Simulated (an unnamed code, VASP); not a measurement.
**As2O in VASP and in the unnamed code**

```xyz
3
Lattice="-1.9413 1.9757 3.7175 1.9413 -1.9757 3.7175 1.9413 1.9757 -3.7175" Properties=species:S:1:pos:R:3 pbc="T T T"
As    0.0000    0.0000    1.7979
As    0.0000    0.0000    5.6372
O     0.0000    0.0000    0.0000
```

Alike in both runs: task relaxation of cell and atoms; functional PBE; k mesh 16 × 16 × 16; occupations gaussian, width 0.1 eV; no spin polarisation.

|  | VASP | unnamed code |
| --- | --- | --- |
| version | VASP 6.6.1 | unnamed code |
| potentials or method | VASP PAW PBE potentials, release 64 (As, O) | scalar-relativistic, plane waves, PAW |
| plane-wave cutoff (eV) | 600 | 420 |
| valence electrons in the cell | 16 | 36 |

|  | VASP | unnamed code | unnamed code less VASP |
| --- | --- | --- | --- |
| gap on the k mesh at the Fermi level, each at its own relaxed structure (eV) | none | none | - |
| relaxed volume (Å³/atom) | 19.17 | 19.19 | +0.020 |
| relaxed length of the cell vector where the two differ most in proportion (Å) | 4.670 | 4.668 | -0.0015 |

A gap of «none» marks a metal or a gap that the smearing closes. VASP's potentials hold 16 valence electrons a cell and the unnamed code's 36, so a difference there can come from the potentials and not from the codes.

Cost of the runs:

- unnamed code: 5.2 min of wall time on 1 thread of an Arm Neoverse V2, started by `dft run input.yaml --threads 1 --pin off --max-ram 2560MiB --backend cpu --events-out ev --progress --plain --runs-dir out`.

Each run was timed once on a host shared with other jobs, which can slow it. The unnamed code's time covers its whole relaxation, of 8 steps. The unnamed code was a development build. These times show the scale of the cost.
